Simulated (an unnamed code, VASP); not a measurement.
# BeCd2S3 in VASP and in the unnamed code

```
Be Cd S
1.0
     3.64895   -3.64879    0.00000
     3.64895    3.64879    0.00000
     0.00000    0.00000    7.58237
Be Cd S
1 2 3
Direct
  0.50000 0.50000 0.50000
  0.00000 0.50000 0.50000
  0.50000 0.00000 0.50000
  0.50000 0.50000 0.74220
  0.50000 0.50000 0.25780
  0.00000 0.00000 0.50000
```

Alike in both runs: functional PBE; k mesh 3 × 3 × 2; occupations gaussian, width 0.15 eV; no spin polarisation.

The unnamed code relaxed the structure, and its values are those at the end. VASP's run is a single point on that final structure, the one shown.

|  | VASP | unnamed code |
| --- | --- | --- |
| version | VASP 6.6.1 | unnamed code |
| potentials or method | VASP PAW PBE potentials, release 64 (Be, Cd, S) | scalar-relativistic, plane waves, PAW |
| plane-wave cutoff (eV) | 600 | 420 |
| valence electrons in the cell | 44 | 60 |

```csv
,VASP,unnamed code,unnamed code less VASP
gap on the k mesh at the Fermi level (eV),0.32,0.33,+0.006
least direct gap on the mesh (eV),0.51,0.52,+0.005
pressure (GPa),0.1,0.0,-0.09
rms of the force components (eV/Å),0.012,0.007,-0.0047
```

VASP's potentials hold 44 valence electrons a cell and the unnamed code's 60, so a difference there can come from the potentials and not from the codes.

Cost of the runs:

|  | VASP | unnamed code |
| --- | --- | --- |
| wall time | not given | 44 s |
| run on | 1 core | 1 thread |
| processor | Intel Xeon 8259CL | Intel Xeon at 2.7 GHz |
| launch command | `mpirun -np 1 vasp_std > vasp.out` | `dft run input.yaml --threads 1 --pin off --max-ram 2560MiB --backend cpu --events-out ev --progress --plain --runs-dir out` |

Each run was timed once on a host shared with other jobs, which can slow it. The unnamed code's time covers its whole relaxation, of 14 steps. The unnamed code was a development build. These times show the scale of the cost.
